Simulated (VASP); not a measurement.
The system is CsH5.

```xyz
6
Lattice="4.4803 0.0000 0.0000 -2.2401 3.8800 0.0000 0.0000 0.0000 4.6030" Properties=species:S:1:pos:R:3 pbc="T T T"
Cs    0.0000    2.5867    0.0000
H     2.7495    0.9992    2.3015
H     2.2401    1.8815    2.3015
H     1.7307    0.9992    2.3015
H     0.0000    0.0000    2.3015
H     2.2401    1.2933    0.0000
```

The cell was generated, and may not be a known phase.

* Program: VASP 6.6.1
* Task: relaxation of cell and atoms
* Functional: PBE
* Potentials or basis: VASP PAW PBE potentials, release 64 (Cs_sv, H_h)
* Cutoff: 1230 eV
* k mesh: 6 × 6 × 4
* Occupations: gaussian, width 0.1 eV
* Spin: no spin polarisation

At the start: pressure 0.1 GPa; volume 13.34 Å³/atom.

How do energy, volume and symmetry change on relaxing?

Over 11 steps the energy falls by 26.7 meV/atom and the volume is 15.54 Å³/atom (+16.6 %); space group P-6m2 (No. 187, to 0.1 Å) before and after.

The path:
```csv
step,energy change (eV),largest force (eV/Å),pressure (GPa),volume (Å³)
1,0.0000,0.7823,0.10,80.02
2,-0.0671,0.0363,1.41,80.10
3,-0.0673,0.1034,1.50,80.11
4,-0.0852,0.0964,1.24,81.60
5,-0.1232,0.0747,0.54,86.16
6,-0.1438,0.0334,-0.48,95.64
7,-0.1445,0.0387,-0.37,94.36
8,-0.1518,0.0723,-0.18,93.98
9,-0.1584,0.1387,0.16,93.18
10,-0.1573,0.1994,-0.18,93.38
11,-0.1599,0.0137,0.00,93.27
```

Final structure:
```
Cs H
1.0
     4.46371    0.00000    0.00000
    -2.23185    3.86569    0.00000
     0.00000    0.00000    5.40518
Cs H
1 5
Cartesian
  0.0000 2.5771 0.0000
  2.7127 1.0109 2.7026
  2.2319 1.8438 2.7026
  1.7510 1.0109 2.7026
  4.4637 0.0000 2.7026
  2.2319 1.2886 0.0000
```

Caveat: the volume moved by over 15 % at a fixed basis, so the end points are rough.

The PBE cell relaxation behind this (6 atoms in its input) took 5.8 min on one MPI rank of Intel Xeon 6975P-C (Granite Rapids). Command: `mpirun -np 1 vasp_std > vasp.out`. The host was shared with other jobs, which can slow a run.
